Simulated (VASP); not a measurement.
# C (Im-3m) in VASP: a series of runs, part 2 of 2

VASP 6.6.1.

## (4) Electric field gradients, PBE (6.25 Å³/atom)

This run uses another cell than the first one, of 6.25 Å³/atom.

Contents of INCAR:

```
SYSTEM = C
PREC     = Accurate       ! precision mode
ENCUT    = 520            ! plane-wave cutoff, eV
EDIFF    = 1E-8           ! SCF threshold, eV
ISMEAR   = -1             ! smearing method
SIGMA    = 0.03           ! smearing width, eV
LREAL    = .FALSE.        ! projectors in reciprocal space
LASPH    = .TRUE.         ! aspherical terms in the spheres
NELM     = 120            ! most SCF steps
ALGO     = Normal         ! electronic algorithm
ISIF     = 2              ! what is computed and relaxed
LWAVE    = .FALSE.        ! write WAVECAR
LCHARG   = .FALSE.        ! write CHGCAR
GGA      = PE             ! functional
LEFG     = .TRUE.       
NBANDS   = 8              ! bands
GGA_COMPAT= .FALSE.
```

Contents of KPOINTS:

```
regular mesh
0
G
  16 16 16
  0 0 0
```

Contents of POSCAR:

```
C
1.0
   -1.1601191344      1.1601191344      1.1601191344
    1.1601191344     -1.1601191344      1.1601191344
    1.1601191344      1.1601191344     -1.1601191344
C
1
Direct
    0.0000000000      0.0000000000      0.0000000000
```

Potentials or basis: VASP PAW PBE potentials, release 64 (C).

On the command line:

```
$ cat potpaw_PBE.64/C/POTCAR > POTCAR
$ mpirun -np 1 vasp_std > vasp.out
```

OUTCAR:

```text
SYSTEM = C
   PREC = Accurate
   ENCUT = 520
   EDIFF = 1E-8
   ISMEAR = -1
   LREAL = .FALSE.
   LASPH = .TRUE.
   NELM = 120
   ISIF = 2
   GGA = PE

 ion  position               nearest neighbor table
   1  0.000  0.000  0.000-

  LATTYP: Found a body centered cubic cell.
 ALAT       =     2.3202382688

  Lattice vectors:

 A1 = (  -1.1601191344,   1.1601191344,   1.1601191344)
 A2 = (   1.1601191344,  -1.1601191344,   1.1601191344)
 A3 = (   1.1601191344,   1.1601191344,  -1.1601191344)

Analysis of symmetry for initial positions (statically):
=====================================================================
 Subroutine PRICEL returns:
 Original cell was already a primitive cell.

 Routine SETGRP: Setting up the symmetry group for a
 body centered cubic supercell.

[... 444 lines left out ...]
  external PRESSURE =     133.7773970 kB  Pullay stress =       0.0000000 kB

 VOLUME and BASIS-vectors are now :
 -----------------------------------------------------------------------------
  energy-cutoff  :      520.00
  volume of cell :        6.25
      direct lattice vectors                 reciprocal lattice vectors
    -1.160119134  1.160119134  1.160119134     0.000000000  0.430990219  0.430990219
     1.160119134 -1.160119134  1.160119134     0.430990219  0.000000000  0.430990219
     1.160119134  1.160119134 -1.160119134     0.430990219  0.430990219  0.000000000

 POSITION                                       TOTAL-FORCE (eV/Angst)
 -----------------------------------------------------------------------------------
      0.00000      0.00000      0.00000        -0.000000     -0.000000      0.000000
 -----------------------------------------------------------------------------------
    total drift:                                0.000000     -0.000000     -0.000000

  FREE ENERGIE OF THE ION-ELECTRON SYSTEM (eV)
  ---------------------------------------------------
  free  energy   TOTEN  =        -4.8507462942 eV

  energy  without entropy=       -4.8494042175  energy(sigma->0) =       -4.85007526

 Electric field gradients (V/A^2)
---------------------------------------------------------------------
 ion       V_xx      V_yy      V_zz      V_xy      V_xz      V_yz
---------------------------------------------------------------------
   1      -0.000     0.000     0.000     0.000     0.000     0.000
---------------------------------------------------------------------

 Electric field gradients after diagonalization (V/A^2)
 (convention: |V_zz| > |V_xx| > |V_yy|)
----------------------------------------------------------------------
 ion       V_xx      V_yy      V_zz     asymmetry (V_yy - V_xx)/ V_zz
----------------------------------------------------------------------
   1      -0.000    -0.000     0.000       0.000
----------------------------------------------------------------------

           NMR quadrupolar parameters

 Cq : quadrupolar parameter    Cq=e*Q*V_zz/h
 eta: asymmetry parameters     (V_yy - V_xx)/ V_zz
 Q  : nuclear electric quadrupole moment in mb (millibarn)
----------------------------------------------------------------------
 ion       Cq(MHz)       eta       Q (mb)
----------------------------------------------------------------------
   1       0.000       0.000       1.000
----------------------------------------------------------------------
```

stdout:

```text
POSCAR found type information on POSCAR C
 POSCAR found :  1 types and       1 ions
 scaLAPACK will be used
 LDA part: xc-table for (Slater+PW92), standard interpolation
 POSCAR, INCAR and KPOINTS ok, starting setup
 FFT: planning ... GRIDC
 FFT: planning ... GRID_SOFT
 FFT: planning ... GRID
 WAVECAR not read
 entering main loop
ion   1
```

Wall time 6 s (1 thread of Intel Xeon 8259CL, shared host); peak memory 0.11 GiB.

Results:

```
Free energy                             : -4.8507 eV
Pressure                                : 13.4 GPa
Band gap on the k mesh                  : zero (bands 2 and 3 overlap by 15.04 eV)
Largest electric field gradient by atom : zero within the noise of the run
```

Levels at points of the mesh, in eV from the Fermi level:
```tsv
k point	band 1	band 2	band 3	band 4	band 5	band 6	band 7
(0.00, 0.00, 0.00)	-20.51	9.75	9.75	9.75	34.35	34.35	34.35
(0.50, 0.00, 0.00)	-9.48	-8.70	4.73	8.19	22.66	23.42	37.01
(0.50, 0.50, 0.50)	-1.69	-1.69	-1.69	1.42	12.05	12.05	45.66
```

Caveat: the cell stands under pressure.

## (5) Electric field gradients, PBE (6.44 Å³/atom)

This run uses another cell than the first one, of 6.44 Å³/atom.

Contents of INCAR:

```
  PREC = Accurate
  ENCUT = 520
  EDIFF = 1E-8
  ISMEAR = -1
  SIGMA = 0.03
  LREAL = F
  LASPH = T
  NELM = 120
  ALGO = Normal
  ISIF = 2
  LWAVE = F
  LCHARG = F
  GGA = PE
  LEFG = T
  NBANDS = 8
  GGA_COMPAT = F
```

Contents of KPOINTS:

```
regular mesh
0
Gamma
  16 16 16
```

Contents of POSCAR:

```
C
1.0
   -1.1721240257      1.1721240257      1.1721240257
    1.1721240257     -1.1721240257      1.1721240257
    1.1721240257      1.1721240257     -1.1721240257
C
1
Direct
    0.0000000000      0.0000000000      0.0000000000
```

Potentials or basis: VASP PAW PBE potentials, release 64 (C).

On the command line:

```
$ cat potpaw_PBE.64/C/POTCAR > POTCAR
$ mpirun -np 1 vasp_std > vasp.out
```

OUTCAR:

```text
PREC = Accurate
   ENCUT = 520
   EDIFF = 1E-8
   ISMEAR = -1
   LREAL = F
   LASPH = T
   NELM = 120
   ISIF = 2
   GGA = PE

 ion  position               nearest neighbor table
   1  0.000  0.000  0.000-

  LATTYP: Found a body centered cubic cell.
 ALAT       =     2.3442480514

  Lattice vectors:

 A1 = (  -1.1721240257,   1.1721240257,   1.1721240257)
 A2 = (   1.1721240257,  -1.1721240257,   1.1721240257)
 A3 = (   1.1721240257,   1.1721240257,  -1.1721240257)

Analysis of symmetry for initial positions (statically):
=====================================================================
 Subroutine PRICEL returns:
 Original cell was already a primitive cell.

 Routine SETGRP: Setting up the symmetry group for a
 body centered cubic supercell.
[... 444 lines left out ...]
  in kB       63.0579644     63.0579644     63.0579644     -0.0000000      0.0000000      0.0000000
  external PRESSURE =      63.0579644 kB  Pullay stress =       0.0000000 kB

 VOLUME and BASIS-vectors are now :
 -----------------------------------------------------------------------------
  energy-cutoff  :      520.00
  volume of cell :        6.44
      direct lattice vectors                 reciprocal lattice vectors
    -1.172124026  1.172124026  1.172124026     0.000000000  0.426576018  0.426576018
     1.172124026 -1.172124026  1.172124026     0.426576018  0.000000000  0.426576018
     1.172124026  1.172124026 -1.172124026     0.426576018  0.426576018  0.000000000

 POSITION                                       TOTAL-FORCE (eV/Angst)
 -----------------------------------------------------------------------------------
      0.00000      0.00000      0.00000         0.000000     -0.000000     -0.000000
 -----------------------------------------------------------------------------------
    total drift:                                0.000000      0.000000      0.000000

  FREE ENERGIE OF THE ION-ELECTRON SYSTEM (eV)
  ---------------------------------------------------
  free  energy   TOTEN  =        -4.8628465031 eV

  energy  without entropy=       -4.8614645699  energy(sigma->0) =       -4.86215554

 Electric field gradients (V/A^2)
---------------------------------------------------------------------
 ion       V_xx      V_yy      V_zz      V_xy      V_xz      V_yz
---------------------------------------------------------------------
   1       0.000     0.000     0.000     0.000     0.000     0.000
---------------------------------------------------------------------

 Electric field gradients after diagonalization (V/A^2)
 (convention: |V_zz| > |V_xx| > |V_yy|)
----------------------------------------------------------------------
 ion       V_xx      V_yy      V_zz     asymmetry (V_yy - V_xx)/ V_zz
----------------------------------------------------------------------
   1      -0.000    -0.000     0.000       0.000
----------------------------------------------------------------------

           NMR quadrupolar parameters

 Cq : quadrupolar parameter    Cq=e*Q*V_zz/h
 eta: asymmetry parameters     (V_yy - V_xx)/ V_zz
 Q  : nuclear electric quadrupole moment in mb (millibarn)
----------------------------------------------------------------------
 ion       Cq(MHz)       eta       Q (mb)
----------------------------------------------------------------------
   1       0.000       0.000       1.000
----------------------------------------------------------------------
```

OSZICAR:

```text
N       E                     dE             d eps       ncg     rms          rms(c)
DAV:   1    -0.333829891669E+01   -0.33383E+01   -0.24806E+03  2576   0.487E+02
DAV:   2    -0.485414147325E+01   -0.15158E+01   -0.13928E+01  3024   0.282E+01
DAV:   3    -0.485825616940E+01   -0.41147E-02   -0.41127E-02  2552   0.158E+00
DAV:   4    -0.485825695262E+01   -0.78323E-06   -0.78285E-06  3344   0.214E-02
DAV:   5    -0.485825695240E+01    0.21868E-09   -0.40436E-10  2552   0.956E-05    0.102E+00
DAV:   6    -0.486098249801E+01   -0.27255E-02   -0.46487E-04  2816   0.159E-01    0.608E-01
DAV:   7    -0.486284346845E+01   -0.18610E-02   -0.11884E-03  2688   0.258E-01    0.372E-02
DAV:   8    -0.486284666364E+01   -0.31952E-05   -0.15509E-05  2864   0.283E-02    0.185E-03
DAV:   9    -0.486284655673E+01    0.10690E-06   -0.13293E-07  2608   0.302E-03    0.206E-03
DAV:  10    -0.486284650742E+01    0.49316E-07   -0.13485E-08  2744   0.921E-04    0.128E-04
DAV:  11    -0.486284650314E+01    0.42789E-08   -0.61520E-11  1312   0.775E-05
   1 F= -.48628465E+01 E0= -.48621555E+01  d E =-.138193E-02
```

stdout:

```text
POSCAR found type information on POSCAR C
 POSCAR found :  1 types and       1 ions
 scaLAPACK will be used
 LDA part: xc-table for (Slater+PW92), standard interpolation
 POSCAR, INCAR and KPOINTS ok, starting setup
 FFT: planning ... GRIDC
 FFT: planning ... GRID_SOFT
 FFT: planning ... GRID
 WAVECAR not read
 entering main loop
ion   1
```

Wall time 5.3 s (1 thread of Intel Xeon 8259CL, shared host); peak memory 0.11 GiB.

What came out:

```yaml
Free_energy: -4.8628 eV
Pressure: 6.3 GPa
Band_gap_on_the_k_mesh: zero (bands 2 and 3 overlap by 14.53 eV)
Largest_electric_field_gradient_by_atom: zero within the noise of the run
```

Levels at points of the mesh, in eV from the Fermi level:
| k point | band 1 | band 2 | band 3 | band 4 | band 5 |
| --- | --- | --- | --- | --- | --- |
| (0.00, 0.00, 0.00) | -20.10 | 9.43 | 9.43 | 9.43 | 33.83 |
| (0.50, 0.00, 0.00) | -9.19 | -8.66 | 4.59 | 7.95 | 22.20 |
| (0.50, 0.50, 0.50) | -1.63 | -1.63 | -1.63 | 1.02 | 12.02 |

Caveat: the cell stands under pressure.

## (6) The runs side by side

| cell | gap on the mesh (eV) | pressure (GPa) |
| --- | --- | --- |
| a = 2.051 Å, angles 109.5°, 1 atom | none | 0.1 |
| a = 2.009 Å, angles 109.5°, 1 atom | none | 13.4 |
| a = 2.030 Å, angles 109.5°, 1 atom | none | 6.3 |

Alike in all rows: task electric field gradients; level PBE; potentials or basis VASP PAW PBE potentials, release 64 (C); no spin polarisation; k mesh 16 × 16 × 16; cutoff (eV) 520; smearing fermi-dirac 0.03 eV.

Caveats: the cell stands under pressure (at least some runs).

Total energies depend on the potentials used, so only differences within one code and one set of settings carry meaning.
